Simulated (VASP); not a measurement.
Runs of VASP 6.6.1 on Nb5O. The structure is that of space group P6/mmm (No. 191), or close to it. The cells are those of the table. The cell was generated, and may not be a known phase.

```csv
task,cell,k mesh,cutoff (eV),gap on the mesh (eV),pressure (GPa)
single point,"a = 5.212, b = 5.212, c = 4.961 Å, angles 90.0, 90.0, 120.0°, 6 atoms",12 × 12 × 8,520,none,(a)
single point,"a = 5.149, b = 5.149, c = 5.064 Å, angles 90.0, 90.0, 120.0°, 6 atoms",6 × 6 × 4,520,none,-0.1
single point,"a = 5.111, b = 5.111, c = 4.269 Å, angles 90.0, 90.0, 120.0°, 6 atoms",6 × 6 × 4,520,none,34.2
relaxation of cell and atoms,"relaxed from a = 5.111, b = 5.111, c = 4.269 Å, angles 90.0, 90.0, 120.0°, 6 atoms",6 × 6 × 4,600,none,0.2
```

Alike in all rows: level PBE; potentials or basis VASP PAW PBE potentials, release 64 (Nb_sv, O); no spin polarisation; smearing gaussian 0.1 eV.

**Question.** Estimate the missing entries.

**Answer.** (a) -0.2.

Caveats: some runs use coarse meshes.

A k mesh can miss the band edges, and the runs leave out spin-orbit coupling on Nb.

A gap of «none» marks levels without a gap at the run's occupations.

Wall time of the runs with 6 atoms in the input: PBE single point (3 runs), 43 s to 5.2 min each; PBE cell relaxation, 13 min. They ran on one MPI rank of AMD EPYC 9R45 (Zen 5). Launch command: `mpirun -np 1 vasp_std > vasp.out`. Each time covers all that its run computed. The hosts were shared with other jobs.
